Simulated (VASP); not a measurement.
Write the native input for VASP 6.6.1 that does the following.

- Task: single point
- Functional: PBE
- Potentials or basis: VASP PAW PBE potentials, release 64 (Si, B, Mo_sv)
- Cutoff: 500 eV
- k mesh: 12 × 12 × 12
- Occupations: gaussian, width 0.1 eV
- Spin: no spin polarisation
- Dipole correction: no
- Further INCAR settings: ALGO = Normal; EDIFF = 1e-06; NBANDS = 24

The structure of SiB4Mo lies in POSCAR:

```
SiB4Mo
1.0
    0.0000000000      2.9516162496      2.9516162496
    2.9516162496      0.0000000000      2.9516162496
    2.9516162496      2.9516162496      0.0000000000
Si B Mo
1 4 1
Direct
    0.0000000000      0.0000000000      0.0000000000
    0.8362960321      0.3879013226      0.3879013226
    0.3879013226      0.3879013226      0.3879013226
    0.3879013226      0.8362960321      0.3879013226
    0.3879013226      0.3879013226      0.8362960321
    0.7500000000      0.7500000000      0.7500000000
```

The cell was generated, and may not be a known phase.

These files were run (other wordings do the same):

INCAR

```
PREC     = Accurate       # precision mode
ENCUT    = 500            # plane-wave cutoff, eV
EDIFF    = 1E-6           # SCF threshold, eV
ISMEAR   = 0              # smearing method
SIGMA    = 0.1            # smearing width, eV
LREAL    = F              # projectors in reciprocal space
LASPH    = T              # aspherical terms in the spheres
NELM     = 120            # most SCF steps
ALGO     = Normal         # electronic algorithm
ISIF     = 2              # what is computed and relaxed
LWAVE    = F              # write WAVECAR
LCHARG   = T              # write CHGCAR
GGA      = PE             # functional
LELF     = T              # ELF
LVHAR    = T            
NBANDS   = 24             # bands
GGA_COMPAT= F
```

KPOINTS

```
regular mesh
0
Gamma
  12 12 12
```

Potentials or basis: VASP PAW PBE potentials, release 64 (Si, B, Mo_sv).

The run is started by

```bash
$ cat potpaw_PBE.64/Si/POTCAR potpaw_PBE.64/B/POTCAR potpaw_PBE.64/Mo_sv/POTCAR > POTCAR
$ mpirun -np 1 vasp_std > vasp.out
```

Results of the run:

| Quantity | Value |
| --- | --- |
| Pressure | 0.2 GPa |
| Largest force | 0.009 eV/Å |
| Band gap on the k mesh | zero (bands 15 and 16 overlap by 0.60 eV) |

It took 72 s on 1 thread of Intel Xeon 8481C, on a shared host, peak memory 0.22 GiB.
